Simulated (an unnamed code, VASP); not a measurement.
**MoW3 in VASP and in the unnamed code**

```
Mo W
1.0
     6.89488    0.00000    0.00000
     0.00000    6.89488    0.00000
     0.00000    0.00000    6.89488
Mo W
2 6
Direct
  0.50000 0.50000 0.50000
  0.00000 0.00000 0.00000
  0.34245 0.00000 0.00000
  0.65755 0.00000 0.00000
  0.00000 0.34245 0.00000
  0.00000 0.65755 0.00000
  0.00000 0.00000 0.34245
  0.00000 0.00000 0.65755
```

Alike in both runs: functional PBE; k mesh 4 × 4 × 4; occupations gaussian, width 0.1 eV; no spin polarisation.

The unnamed code relaxed the structure, and its values are those at the end. VASP's run is a single point on that final structure, the one shown.

|  | VASP | unnamed code |
| --- | --- | --- |
| version | VASP 6.6.1 | unnamed code |
| potentials or method | VASP PAW PBE potentials, release 64 (Mo_sv, W_sv) | scalar-relativistic, plane waves, PAW |
| plane-wave cutoff (eV) | 500 | 420 |
| valence electrons in the cell | 112 | 112 |

```csv
,VASP,unnamed code,unnamed code less VASP
gap on the k mesh at the Fermi level (eV),none,none,-
pressure (GPa),1.1,0.3,-0.81
rms of the force components (eV/Å),0.247,0.013,-0.2342
```

A gap of «none» marks a metal or a gap that the smearing closes. One of these differences is far larger than is usual between the two programs; its cause wasn't traced.

Neither program's run includes spin-orbit coupling.

Cost of the runs:

|  | VASP | unnamed code |
| --- | --- | --- |
| wall time | not given | 151 s |
| run on | 4 cores (one MPI rank each) | 1 thread |
| processor | AMD EPYC 9R45 (Zen 5) | Arm Neoverse V1 |
| launch command | `mpirun -np 4 vasp_std > vasp.out` | `dft run input.yaml --threads 1 --pin off --max-ram 2560MiB --backend cpu --events-out ev --progress --plain --runs-dir out` |

Each run was timed once on a shared host, so it is rough. The unnamed code's time covers its whole relaxation, of 14 steps. The unnamed code was a development build. These times show the scale of the cost.
